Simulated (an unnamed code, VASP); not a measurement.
## Two plane-wave programs on Tl

```
Tl
1.0
    -1.91189    1.91189    1.94100
     1.91189   -1.91189    1.94100
     1.91189    1.91189   -1.94100
Tl
1
Direct
  0.00000 0.00000 0.00000
```

Change from the starting cell: strain -0.015 along x and y, +0.000 along z, atoms carried along.

Alike in both runs: task single point; functional PBEsol; k mesh 18 × 18 × 18; occupations gaussian, width 0.15 eV; no spin polarisation.

|  | VASP | unnamed code |
| --- | --- | --- |
| version | VASP 6.6.1 | unnamed code |
| potentials or method | VASP PAW PBE potentials, release 64 (Tl_d) | scalar-relativistic, plane waves, PAW |
| plane-wave cutoff (eV) | 520 | 420 |
| valence electrons in the cell | 13 | 13 |

VASP gave:

* gap on the k mesh at the Fermi level (eV): none
* pressure (GPa): 0.2
* traceless stress, the component that is largest in VASP (GPa): -0.12

Q: Estimate the unnamed code's values.

A: gap on the k mesh at the Fermi level (eV): none; pressure (GPa): 0.2; traceless stress, the component that is largest in VASP (GPa): -0.13.

VASP's potentials were made for PBE, not for PBEsol. A gap of «none» marks a metal or a gap that the smearing closes. The functional is the same, so the differences come from potentials, cutoffs and numerics.

Spin-orbit coupling is off throughout.

How long it took:

- unnamed code: 7.9 s of wall time on 1 thread of an Arm Neoverse V1, started by `dft run input.yaml --threads 1 --pin off --max-ram 2560MiB --backend cpu --events-out ev --progress --plain --runs-dir out`.

Each run was timed once on a shared host, so it is rough. A time includes anything else that the run computed. The unnamed code was a development build.
